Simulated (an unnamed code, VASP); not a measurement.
## One calculation of C, two programs

```
C
1.0
     1.21788   -2.14730    0.00000
     1.21788    2.14730    0.00000
     0.00000    0.00000   12.02683
C
4
Direct
  0.95461 0.04539 0.76446
  0.04539 0.95461 0.26446
  0.71097 0.28903 0.73554
  0.28903 0.71097 0.23554
```

Alike in both runs: task single point; functional PBE; k mesh 8 × 8 × 2; occupations gaussian, width 0.1 eV; collinear spin.

|  | VASP | unnamed code |
| --- | --- | --- |
| version | VASP 6.6.1 | unnamed code |
| potentials or method | VASP PAW PBE potentials, release 64 (C) | scalar-relativistic, plane waves, PAW |
| plane-wave cutoff (eV) | 520 | 420 |
| valence electrons in the cell | 16 | 16 |

The unnamed code gave:

- gap on the k mesh at the Fermi level (eV): none
- rms of the force components (eV/Å): 16.182
- net moment per atom (μB): 0.00

Q: Which values does VASP return?

A: gap on the k mesh at the Fermi level (eV): none; rms of the force components (eV/Å): 16.435; net moment per atom (μB): 0.00.

Atom by atom the forces differ by 0.260 eV/Å (rms over components). A gap of «none» marks a metal or a gap that the smearing closes. The unnamed code's warnings: seeded moment not kept.

The k mesh is coarse, so the values compare programs but aren't converged.

Time and hardware:

|  | VASP | unnamed code |
| --- | --- | --- |
| wall time | not given | 12 s |
| run on | 1 core | 1 thread |
| processor | AMD EPYC 7R13 | Intel Xeon at 2.7 GHz |
| launch command | `mpirun -np 1 vasp_std > vasp.out` | `dft run input.yaml --threads 1 --pin off --max-ram 2560MiB --backend cpu --events-out ev --progress --plain --runs-dir out` |

Each run was timed once on a shared host, so it is rough. A time includes anything else that the run computed. The unnamed code was a development build. These times show the scale of the cost.
